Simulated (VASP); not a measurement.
# Na2TlGaF6 (Fm-3m) in VASP: single point with PBEsol

Aim: the single point of Na2TlGaF6 with PBEsol.

Program: VASP 6.6.1. These are calculated values, not measurements. Logs are shortened: lines on timing, memory, paths and dates and some standing lists are left out, and cuts for length are marked.

### 1 The cell of the first run

The structure is cubic, space group Fm-3m (No. 225). The conventional cell has a = 8.856 Å, b = 8.856 Å, c = 8.856 Å, α = 90.00°, β = 90.00°, γ = 90.00°. Within 4.1 Å of Na (site symmetry -43m) lie 12 F at 3.15 Å and 4 Tl at 3.83 Å and 4 Ga at 3.83 Å. Within 3.3 Å of Tl (site symmetry m-3m) lie 6 F at 2.53 Å. Ga (site symmetry m-3m) has 6 F at 1.90 Å within 2.5 Å. F (site symmetry 4mm) has 1 Ga at 1.90 Å and 1 Tl at 2.53 Å and 4 F at 2.68 Å within 2.7 Å.

### 2 Single point, PBEsol

Input file INCAR:

```
SYSTEM = Na2TlGaF6
PREC = Accurate ; ENCUT = 1350
EDIFF = 1E-6 ; ISMEAR = 0
SIGMA = 0.02 ; LREAL = .False.
LASPH = .True. ; NELM = 120
ALGO = Normal ; ISIF = 2
LWAVE = .False. ; LCHARG = .False.
GGA = PS ; NBANDS = 54
GGA_COMPAT = .False.
```

Input file KPOINTS:

```
regular mesh
0
Gamma
  6 6 6
  0 0 0
```

Input file POSCAR:

```
Na2TlGaF6
1.0
    0.0000000000      4.4281556653      4.4281556653
    4.4281556653      0.0000000000      4.4281556653
    4.4281556653      4.4281556653      0.0000000000
Na Tl Ga F
2 1 1 6
Direct
    0.7500000000      0.7500000000      0.7500000000
    0.2500000000      0.2500000000      0.2500000000
    0.5000000000      0.5000000000      0.5000000000
    0.0000000000      0.0000000000      0.0000000000
    0.7859162153      0.2140837847      0.2140837847
    0.2140837847      0.2140837847      0.7859162153
    0.2140837847      0.7859162153      0.7859162153
    0.2140837847      0.7859162153      0.2140837847
    0.7859162153      0.2140837847      0.7859162153
    0.7859162153      0.7859162153      0.2140837847
```

Potentials or basis: VASP PAW PBE potentials, release 64 (Na_sv, Tl_d, Ga_d, F_h).

Started as:

```
cat potpaw_PBE.64/Na_sv/POTCAR potpaw_PBE.64/Tl_d/POTCAR potpaw_PBE.64/Ga_d/POTCAR potpaw_PBE.64/F_h/POTCAR > POTCAR
mpirun -np 1 vasp_std > vasp.out
```

OUTCAR:

```text
SYSTEM = Na2TlGaF6
   PREC = Accurate
   ENCUT = 1350
   EDIFF = 1E-6
   ISMEAR = 0
   LREAL = .False.
   LASPH = .True.
   NELM = 120
   ISIF = 2
   GGA = PS

 ion  position               nearest neighbor table
   1  0.750  0.750  0.750-
   2  0.250  0.250  0.250-
   3  0.500  0.500  0.500-   5 2.53   6 2.53   7 2.53   8 2.53   9 2.53  10 2.53
   4  0.000  0.000  0.000-   5 1.90   6 1.90   7 1.90   8 1.90   9 1.90  10 1.90
   5  0.786  0.214  0.214-   4 1.90   3 2.53
   6  0.214  0.214  0.786-   4 1.90   3 2.53
   7  0.214  0.786  0.786-   4 1.90   3 2.53
   8  0.214  0.786  0.214-   4 1.90   3 2.53
   9  0.786  0.214  0.786-   4 1.90   3 2.53
  10  0.786  0.786  0.214-   4 1.90   3 2.53

  LATTYP: Found a face centered cubic cell.
 ALAT       =     8.8563113306

  Lattice vectors:

 A1 = (   0.0000000000,   4.4281556653,   4.4281556653)
 A2 = (   4.4281556653,   0.0000000000,   4.4281556653)
 A3 = (   4.4281556653,   4.4281556653,   0.0000000000)

Analysis of symmetry for initial positions (statically):
=====================================================================
 Subroutine PRICEL returns:
 Original cell was already a primitive cell.

 Routine SETGRP: Setting up the symmetry group for a
 face centered cubic supercell.

 Subroutine GETGRP returns: Found 48 space group operations
 (whereof 48 operations were pure point group operations)
 out of a pool of 48 trial point group operations.

The static configuration has the point symmetry O_h .

Analysis of symmetry for dynamics (positions and initial velocities):
=====================================================================
 Subroutine PRICEL returns:
 Original cell was already a primitive cell.

 Routine SETGRP: Setting up the symmetry group for a
 face centered cubic supercell.

 Subroutine GETGRP returns: Found 48 space group operations
 (whereof 48 operations were pure point group operations)
 out of a pool of 48 trial point group operations.

The dynamic configuration has the point symmetry O_h .

 Subroutine INISYM returns: Found 48 space group operations
 (whereof 48 operations are pure point group operations),
 and found     1 'primitive' translations

----------------------------------------------------------------------------------------

                                     Primitive cell

  volume of cell :     173.6595

  direct lattice vectors                    reciprocal lattice vectors
     0.000000000  4.428155665  4.428155665    -0.112913826  0.112913826  0.112913826
     4.428155665  0.000000000  4.428155665     0.112913826 -0.112913826  0.112913826
     4.428155665  4.428155665  0.000000000     0.112913826  0.112913826 -0.112913826

  length of vectors
     6.262357798  6.262357798  6.262357798     0.195572484  0.195572484  0.195572484

  position of ions in fractional coordinates (direct lattice)
     0.750000000  0.750000000  0.750000000
     0.250000000  0.250000000  0.250000000
     0.500000000  0.500000000  0.500000000
     0.000000000  0.000000000  0.000000000
     0.785916215  0.214083785  0.214083785
     0.214083785  0.214083785  0.785916215
     0.214083785  0.785916215  0.785916215
     0.214083785  0.785916215  0.214083785
     0.785916215  0.214083785  0.785916215
     0.785916215  0.785916215  0.214083785

  ion indices of the primitive-cell ions
   primitive index   ion index
                 1           1
                 2           2
                 3           3
                 4           4
                 5           5
                 6           6
                 7           7
                 8           8
                 9           9
                10          10

----------------------------------------------------------------------------------------

 KPOINTS: regular mesh

Automatic generation of k-mesh.
 Grid dimensions read from file:
 generate k-points for:    6    6    6

 Generating k-lattice:

  Cartesian coordinates                     Fractional coordinates (reciprocal lattice)
    -0.018818971  0.018818971  0.018818971     0.166666667  0.000000000  0.000000000
     0.018818971 -0.018818971  0.018818971     0.000000000  0.166666667  0.000000000
     0.018818971  0.018818971 -0.018818971     0.000000000  0.000000000  0.166666667

  Length of vectors
     0.032595414  0.032595414  0.032595414

  Shift w.r.t. Gamma in fractional coordinates (k-lattice)
     0.000000000  0.000000000  0.000000000

 Subroutine IBZKPT returns following result:
 ===========================================

 Found     16 irreducible k-points:

 Following reciprocal coordinates:
            Coordinates               Weight
  0.000000  0.000000  0.000000      1.000000
  0.166667  0.000000  0.000000      8.000000
  0.333333  0.000000  0.000000      8.000000
  0.500000  0.000000  0.000000      4.000000
  0.166667  0.166667  0.000000      6.000000
  0.333333  0.166667  0.000000     24.000000
[... 8 lines left out ...]
 -0.333333  0.333333  0.166667     24.000000
 -0.333333  0.500000  0.166667     12.000000
   k-points           NKPTS =     16   k-points in BZ     NKDIM =     16   number of bands    NBANDS=     54
   number of dos      NEDOS =    301   number of ions     NIONS =     10
   total plane-waves  NPLWV = 512000
   dimension x,y,z NGX =    80 NGY =   80 NGZ =   80
   dimension x,y,z NGXF=   160 NGYF=  160 NGZF=  160
   ions per type =               2   1   1   6
   NGX,Y,Z   is equivalent  to a cutoff of  21.24, 21.24, 21.24 a.u.
   NGXF,Y,Z  is equivalent  to a cutoff of  42.47, 42.47, 42.47 a.u.
 SYSTEM =  Na2TlGaF6
   PREC   = accura    normal or accurate (medium, high low for compatibility)
   ISTART =      0    job   : 0-new  1-cont  2-samecut
   ICHARG =      2    charge: 1-file 2-atom 10-const
   ISPIN  =      1    spin polarized calculation?
   LNONCOLLINEAR =      F non collinear calculations
   LSORBIT =      F    spin-orbit coupling
   LASPH  =      T    aspherical Exc in radial PAW
   ENCUT  = 1350.0 eV  99.22 Ry    9.96 a.u.  18.76 18.76 18.76*2*pi/ulx,y,z
   NELM   =    120;   NELMIN=  2; NELMDL= -5     # of ELM steps
   EDIFF  = 0.1E-05   stopping-criterion for ELM
   LREAL  =      F    real-space projection
   EDIFFG = 0.1E-04   stopping-criterion for IOM
   NSW    =      0    number of steps for IOM
   IBRION =     -1    ionic relax: 0-MD 1-quasi-New 2-CG
   NFREE  =      0    steps in history (QN), initial steepest desc. (CG)
   ISIF   =      2    stress and relaxation
   ISYM   =      2    0-nonsym 1-usesym 2-fastsym
   POTIM  = 0.5000    time-step for ionic-motion
   TEBEG  =    0.0;   TEEND  =   0.0 temperature during run
   PSTRESS=    0.0 pullay stress
   NELECT =      86.0000    total number of electrons
   NUPDOWN=      -1.0000    fix difference up-down
   EMIN   =  10.00;   EMAX   =-10.00  energy-range for DOS
   EFERMI =   0.00;   METHOD = LEGACY
   ISMEAR =     0;   SIGMA  =   0.02  broadening in eV -4-tet -1-fermi 0-gaus
   EFERMI_NEDOS =   21; number of points for ismear=-14 and -15
   IALGO  =     38    algorithm
   IMIX   =      4    mixing-type and parameters
     AMIX     =   0.40;   BMIX     =  1.00
     AMIX_MAG =   1.60;   BMIX_MAG =  1.00
  volume/ion in A,a.u.               =      17.37       117.19
  Fermi-wavevector in a.u.,A,eV,Ry     =   1.295214  2.447599 22.824842  1.677579
  Thomas-Fermi vector in A             =   2.426748
   LORBIT       =      0    0 simple, 1 ext, 2 COOP (PROOUT), +10 PAW based schemes
   GGA     = PS    functional components
   LHFCALC =     F    Hartree Fock is set to
   AEXX    =    0.0000 exact exchange contribution
   IVDW    =     0    specifies the selected vdW correction
   LEPSILON=     F    determine dielectric tensor
   LRPA    =     F    only Hartree local field effects (RPA)
 non-spin polarized calculation
 Gauss-broadening in eV      SIGMA  =   0.02
  energy-cutoff  :     1350.00
  volume of cell :      173.66
 maximum number of plane-waves:     19590
 NGX is ok and might be reduce to    80

 number of electron      86.0000003 magnetization

 Free energy of the ion-electron system (eV)
  ---------------------------------------------------
  ext. energy  EPLUGINS =         0.00000000
  ---------------------------------------------------
  free energy    TOTEN  =       -44.07700804 eV

  energy without entropy =      -44.07700804  energy(sigma->0) =      -44.07700804

 E-fermi :   0.8089     XC(G=0):  -8.4124

 val. band max:        0.6509711048   @ k =   0.5000   0.5000   0.0000
 cond. band min:       4.0482227573   @ k =   0.5000   0.0000   0.0000
 fundamental gap:      3.3972516525
 Fermi energy:         0.8089226089

 k-point     1 :       0.0000    0.0000    0.0000
  band No.  band energies     occupation
      1     -50.6476      2.00000
      2     -50.6475      2.00000
      3     -22.7139      2.00000
      4     -22.7139      2.00000
      5     -22.7139      2.00000
      6     -22.7120      2.00000
[... 46 lines left out ...]
     53      10.3673      0.00000
     54      10.3673      0.00000

 k-point     2 :       0.1667    0.0000    0.0000
  band No.  band energies     occupation
      1     -50.6476      2.00000
      2     -50.6475      2.00000
      3     -22.7142      2.00000
      4     -22.7138      2.00000
      5     -22.7138      2.00000
      6     -22.7129      2.00000
[... 46 lines left out ...]
     53      10.0414      0.00000
     54      10.0414      0.00000
[... 739 lines left out ...]
     53      10.4448      0.00000
     54      11.0077      0.00000

 k-point    16 :      -0.3333    0.5000    0.1667
  band No.  band energies     occupation
      1     -50.6475      2.00000
      2     -50.6475      2.00000
      3     -22.7189      2.00000
      4     -22.7164      2.00000
      5     -22.7148      2.00000
      6     -22.7128      2.00000
[... 46 lines left out ...]
     53      10.4692      0.00000
     54      10.8721      0.00000

------------------------ aborting loop because EDIFF is reached ----------------------------------------

  FORCE on cell =-STRESS in cart. coord.  units (eV):
  Direction    XX          YY          ZZ          XY          YZ          ZX
  --------------------------------------------------------------------------------------
  -------------------------------------------------------------------------------------
  Total       -0.1275886     -0.1275886     -0.1275886     -0.0000000      0.0000000     -0.0000000
  in kB       -1.1771280     -1.1771280     -1.1771280     -0.0000000      0.0000000     -0.0000000
  external PRESSURE =      -1.1771280 kB  Pullay stress =       0.0000000 kB

 VOLUME and BASIS-vectors are now :
 -----------------------------------------------------------------------------
  energy-cutoff  :     1350.00
  volume of cell :      173.66
      direct lattice vectors                 reciprocal lattice vectors
     0.000000000  4.428155665  4.428155665    -0.112913826  0.112913826  0.112913826
     4.428155665  0.000000000  4.428155665     0.112913826 -0.112913826  0.112913826
     4.428155665  4.428155665  0.000000000     0.112913826  0.112913826 -0.112913826

 POSITION                                       TOTAL-FORCE (eV/Angst)
 -----------------------------------------------------------------------------------
      6.64223      6.64223      6.64223        -0.000000     -0.000000      0.000000
      2.21408      2.21408      2.21408         0.000000      0.000000      0.000000
      4.42816      4.42816      4.42816        -0.000000      0.000000      0.000000
      0.00000      0.00000      0.00000        -0.000000     -0.000000      0.000000
      1.89599      4.42816      4.42816         0.055465      0.000000      0.000000
      4.42816      4.42816      1.89599        -0.000000      0.000000      0.055465
      6.96032      4.42816      4.42816        -0.055465      0.000000      0.000000
      4.42816      1.89599      4.42816        -0.000000      0.055465      0.000000
      4.42816      6.96032      4.42816        -0.000000     -0.055465      0.000000
      4.42816      4.42816      6.96032        -0.000000      0.000000     -0.055465
 -----------------------------------------------------------------------------------
    total drift:                                0.000000      0.000000     -0.000000

  FREE ENERGIE OF THE ION-ELECTRON SYSTEM (eV)
  ---------------------------------------------------
  free  energy   TOTEN  =       -44.0770080403 eV

  energy  without entropy=      -44.0770080403  energy(sigma->0) =      -44.07700804
```

Wall time 23 min (1 thread of Intel Xeon Platinum 8259CL at 2.50GHz (Skylake/Cascade Lake), shared host); peak memory 1.3 GiB.

What came out:

```
Free energy            : -44.0770 eV
Pressure               : -0.1 GPa
Largest force          : 0.055 eV/Å
Band gap on the k mesh : 3.40 eV (least direct gap 3.89 eV)
```

Forces in eV/Å, atoms in the order of the input:
```
Na   0.000  0.000  0.000
Na   0.000  0.000  0.000
Tl   0.000  0.000  0.000
Ga   0.000  0.000  0.000
F    0.055  0.000  0.000
F    0.000  0.000  0.055
F   -0.055  0.000  0.000
F    0.000  0.055  0.000
F    0.000 -0.055  0.000
F    0.000  0.000 -0.055
```

Caveat: the PAW data sets were made with another functional, which shifts forces and pressure a little; spin-orbit coupling is left out, which moves the levels of the heavy elements.
